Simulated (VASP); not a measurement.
Set up this calculation in VASP 6.6.1, as the native input.

| Item | Value |
| --- | --- |
| Task | relaxation of cell and atoms |
| Functional | PBE |
| Potentials or basis | VASP PAW PBE potentials, release 64 (Ag) |
| Cutoff | 600 eV |
| k mesh | 2 × 3 × 2, shifted |
| Occupations | gaussian, width 0.1 eV |
| Spin | no spin polarisation |
| Dipole correction | no |
| Further INCAR settings | ALGO = Normal; EDIFF = 1e-06; ISYM = 0; IBRION = 2; EDIFFG = -0.04; NSW = 90; ISIF = 3 |

The structure of Ag lies in POSCAR:

```
Ag
1.0
    5.6871830000     -0.0711880000      0.3365380000
   -0.0711880000      5.3038570000     -0.4284180000
    0.3365380000     -0.4284180000      5.8009450000
Ag
9
Direct
    0.5731102579      0.5958133166      0.9452737780
    0.2537200402      0.7256236006      0.3547927563
    0.9897738496      0.3766436928      0.0580511661
    0.6666883940      0.4909164993      0.4600274934
    0.4138661917      0.1543297620      0.1401750078
    0.1663602606      0.2848827296      0.5843020544
    0.1490301938      0.8090983978      0.8422613524
    0.7325235766      0.0387725680      0.7384375034
    0.8287513257      0.9341787939      0.2527824036
```

These files were run (other wordings do the same):

INCAR

```
SYSTEM = Ag
ALGO = Normal ; EDIFF = 1E-6
EDIFFG = -0.04 ; ENCUT = 600
GGA = PE ; IBRION = 2
ISIF = 3 ; ISMEAR = 0
ISYM = 0 ; LASPH = .TRUE.
LCHARG = .FALSE. ; LREAL = .FALSE.
LWAVE = .FALSE. ; NELM = 100
NSW = 90 ; PREC = Accurate
SIGMA = 0.1
```

KPOINTS

```
Automatic mesh
0
Gamma
  2 3 2
  0.5 0 0.5
```

Potentials or basis: VASP PAW PBE potentials, release 64 (Ag).

Launch:

```bash
$ cat potpaw_PBE.64/Ag/POTCAR > POTCAR
$ mpirun -np 1 vasp_std > vasp.out
```

Results of the run:

```
Relaxed volume                        : 17.97 Å³/atom
Relaxed cell                          : a = 5.338 Å, b = 5.062 Å, c = 6.282 Å, α = 104.74°, β = 82.85°, γ = 98.30°
Space group after relaxing (to 0.1 Å) : C2/m (No. 12)
Energy gained by relaxing             : 96.4 meV/atom
Ionic steps                           : 26
Pressure after relaxing               : 0.0 GPa
Largest force after relaxing          : 0.024 eV/Å
Band gap on the k mesh                : zero (an odd number of electrons rules out a gap without spin polarisation)
```

Caveat: the k points lie up to 0.60 Å⁻¹ apart in the final cell, too coarse for converged energies and pressures of a metal.

Wall time 9 min on 1 thread of Intel(R) Xeon(R) 6975P-C (Granite Rapids), on a shared host, peak memory 0.35 GiB.
